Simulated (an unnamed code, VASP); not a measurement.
One calculation of Ge, two programs

```
CELL_PARAMETERS angstrom
0.00000 2.82891 2.82891
2.82891 0.00000 2.82891
2.82891 2.82891 0.00000
ATOMIC_POSITIONS crystal
Ge 0.75000 0.75000 0.75000
Ge 0.50000 0.50000 0.50000
```

Alike in both runs: task single point; functional HSE06; k mesh 4 × 4 × 4; occupations fermi-dirac, width 0.05 eV; non-collinear spin, spin-orbit coupling.

```csv
,VASP,unnamed code
version,VASP 6.6.1,unnamed code
potentials or method,"VASP PAW PBE potentials, release 64 (Ge_d)",unnamed-code PAW
plane-wave cutoff (eV),520,420
valence electrons in the cell,28,28
```

|  | VASP | unnamed code | unnamed code less VASP |
| --- | --- | --- | --- |
| pressure (GPa) | 1.1 | 1.2 | +0.09 |

The k mesh is coarse, so the values compare programs but aren't converged.

Run times:

- unnamed code: 74 s of wall time on 2 threads of an Intel Xeon Platinum 8375C (Ice Lake), started by `dft run input.yaml --threads 2 --pin off --max-ram 5632MiB --backend cpu --events-out ev --progress --plain --runs-dir out`.

Each time is that of a single run on a host shared with other jobs, which can slow it. A time includes anything else that the run computed. The unnamed code was a development build.
